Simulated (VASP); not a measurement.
A run of VASP 6.6.1:

The input INCAR:

```
ALGO = Normal
EDIFF = 1E-6
ENCUT = 400
GGA = PE
GGA_COMPAT = False
ISIF = 2
ISMEAR = 0
LASPH = True
LCHARG = True
LELF = True
LREAL = False
LVHAR = True
LWAVE = False
NBANDS = 41
NELM = 120
PREC = Accurate
SIGMA = 0.1
```

KPOINTS

```
k-points
0
Gamma
  3 3 3
```

File POSCAR:

```
CdSn2Se4
1.0
    0.0023520000      6.0175470000     -0.0022440000
    6.0181170000      0.0023520000     -0.0010380000
    3.0112400000      3.0121240000     -5.8287880000
Cd Sn Se
1 2 4
Direct
    0.0267590313      0.0036007558      0.0198065559
    0.7370035362      0.2037669247      0.4852347785
    0.4622878420      0.4966013547      0.0243589497
    0.3842160951      0.3912714857      0.7698810935
    0.5878005195      0.0905138785      0.2448823018
    0.8973562095      0.8412979883      0.7595115941
    0.1350975459      0.5941493799      0.2680566035
```

Potentials or basis: VASP PAW PBE potentials, release 64 (Cd, Sn_d, Se).

Command:

```sh
$ cat potpaw_PBE.64/Cd/POTCAR potpaw_PBE.64/Sn_d/POTCAR potpaw_PBE.64/Se/POTCAR > POTCAR
$ mpirun -np 1 vasp_std > vasp.out
```

Hardware: 1 thread of Intel Xeon 8481C, on a shared host.

Task: Estimate the wall time of this run.

Result: It took 120 s on 1 thread of Intel Xeon 8481C (shared host), peak memory 0.3 GiB. Counts: scf iterations 14, k points 14.
